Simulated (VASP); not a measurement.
Crystal: RbB3H3.

```
Rb H B
1.0
     0.00000    4.75218    4.75218
     4.75218    0.00000    4.75218
     4.75218    4.75218    0.00000
Rb H B
2 6 6
Direct
  0.25000 0.25000 0.25000
  0.75000 0.75000 0.75000
  0.75650 0.24350 0.24350
  0.24350 0.75650 0.24350
  0.24350 0.75650 0.75650
  0.75650 0.24350 0.75650
  0.24350 0.24350 0.75650
  0.75650 0.75650 0.24350
  0.87260 0.12740 0.12740
  0.12740 0.87260 0.12740
  0.12740 0.87260 0.87260
  0.87260 0.12740 0.87260
  0.12740 0.12740 0.87260
  0.87260 0.87260 0.12740
```

- Program: VASP 6.6.1
- Task: relaxation of cell and atoms
- Functional: PBE
- Potentials or basis: VASP PAW PBE potentials, release 64 (Rb_sv, H, B)
- Cutoff: 600 eV
- k mesh: 6 × 6 × 6
- Occupations: fermi-dirac, width 0.1 eV
- Spin: no spin polarisation

At the start: pressure 5.2 GPa; volume 15.33 Å³/atom.

**Question.** Where does the relaxation end?

**Answer.** Over 21 steps the energy falls by 68.3 meV/atom and the volume is 14.21 Å³/atom (-7.3 %); space group Fm-3m (No. 225, to 0.1 Å) before and after.

Step by step:
```
step  energy change (eV)  largest force (eV/Å)  pressure (GPa)  volume (Å³)
   1              0.0000                3.0018            5.20       214.64
   2              2.0709                7.5880            2.41       230.46
   3             -0.6316                1.4578            2.99       219.24
   4             -0.6339                1.2960            3.07       219.00
   5             -0.7771                0.5511           -2.52       229.68
   6             -0.8357                0.1398           -0.71       225.80
   7             -0.8357                0.1482           -0.64       225.66
   8             -0.8477                0.1200           -0.62       224.15
   9             -0.8793                0.1938           -0.56       219.65
  10             -0.9220                0.4066           -0.36       210.82
  11             -0.9153                0.8186            0.40       193.89
  12             -0.9352                0.5908           -0.05       203.41
  13             -0.9405                0.5120           -0.06       202.79
  14             -0.9518                0.2769           -0.10       200.95
  15             -0.9543                0.1871           -0.14       197.28
  16             -0.9565                0.0336           -0.12       198.75
  17             -0.9565                0.0378           -0.12       198.85
  18             -0.9565                0.0327           -0.11       198.86
  19             -0.9567                0.0183           -0.06       198.90
  20             -0.9567                0.0111            0.04       198.99
  21             -0.9567                0.0081           -0.01       198.95
```

Final structure:
```
Rb H B
1.0
     0.00000    4.63342    4.63342
     4.63342    0.00000    4.63342
     4.63342    4.63342    0.00000
Rb H B
2 6 6
Cartesian
  2.3167 2.3167 2.3167
  6.9501 6.9501 6.9501
  2.4323 4.6334 4.6334
  4.6334 2.4323 4.6334
  6.8345 4.6334 4.6334
  4.6334 6.8345 4.6334
  4.6334 4.6334 2.4323
  4.6334 4.6334 6.8345
  1.2230 4.6334 4.6334
  4.6334 1.2230 4.6334
  8.0438 4.6334 4.6334
  4.6334 8.0438 4.6334
  4.6334 4.6334 1.2230
  4.6334 4.6334 8.0438
```

Time and hardware: the PBE cell relaxation behind this (14 atoms in its input) took 26 min on one MPI rank of Intel Xeon Platinum 8488C (Sapphire Rapids). Command: `mpirun -np 1 vasp_std > vasp.out`. The host was shared, so the time is rough.
